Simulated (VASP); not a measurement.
Input of a VASP 6.6.1 run:

INCAR

```
SYSTEM = AlGaAs2
ALGO = Normal
DIPOL = 0.5 0.5 0.498
EDIFF = 1E-6
ENCUT = 400
GGA_COMPAT = .False.
IDIPOL = 3
ISIF = 2
ISMEAR = 0
ISYM = 0
LASPH = .True.
LCHARG = .False.
LDIPOL = .True.
LREAL = .False.
LWAVE = .False.
NBANDS = 66
NELM = 120
NELMDL = -8
PREC = Accurate
SIGMA = 0.05
```

KPOINTS

```
k-points
0
Gamma
  7 4 1
  0 0 0
```

The input POSCAR:

```
AlGaAs2
1.0
    4.0113228700     -0.0000000015      0.0000000000
   -2.0056614325      6.6475119708      0.0000000000
    0.0000000000      0.0000000000     30.4021268178
As Ga Al
8 4 4
Direct
    0.4549597700      0.9099195400      0.2960319209
    0.7271002150      0.4542004300      0.3523388506
    0.0004760750      0.0009521500      0.4085502004
    0.2726165200      0.5452330400      0.4648571301
    0.5449924954      0.0895353552      0.5193972678
    0.8202350504      0.6389024496      0.5786711190
    0.0800074018      0.1585775651      0.6270778169
    0.3869232054      0.7697612442      0.7006754421
    0.2729457100      0.5458914200      0.3101124608
    0.8184620150      0.6369240300      0.4226307403
    0.3659039608      0.7298379899      0.5351242562
    0.9018247851      0.7978952616      0.6529953576
    0.5451656000      0.0903312000      0.3664132406
    0.0906819050      0.1813638100      0.4789315201
    0.6372299674      0.2728675141      0.5877731351
    0.2400410401      0.4553963018      0.6681139242
```

Potentials or basis: VASP PAW LDA potentials, release 64 (As, Ga_d, Al).

Run with:

```console
$ cat potpaw_LDA.64/As/POTCAR potpaw_LDA.64/Ga_d/POTCAR potpaw_LDA.64/Al/POTCAR > POTCAR
$ mpirun -np 1 vasp_std > vasp.out
```

Question: Predict the band gap on the k mesh.

Answer: Zero (bands 52 and 53 overlap by 0.57 eV).

Question: What does it give for the largest force?

Answer: 1.709 eV/Å.

Forces on the atoms (eV/Å):
```
As  -0.009 -0.275 -0.529
As  -0.012 -0.736 -0.539
As   0.000  0.038  0.232
As   0.001 -0.083  0.029
As   0.000  0.011  0.009
As  -0.002  0.000 -0.011
As  -0.002 -0.063  0.009
As  -0.001  0.054  0.078
Ga   0.008  1.350  1.048
Ga   0.010  0.447  0.086
Ga   0.002  0.002  0.003
Ga   0.001 -0.010 -0.036
Al  -0.003 -0.624 -0.008
Al   0.006 -0.137 -0.374
Al  -0.002  0.024  0.002
Al   0.004  0.002 -0.001
```

Cost: the LDA single point behind this (16 atoms in its input) took 29 min of wall time on one MPI rank of virtual AMD Turin. The host was shared with other jobs.
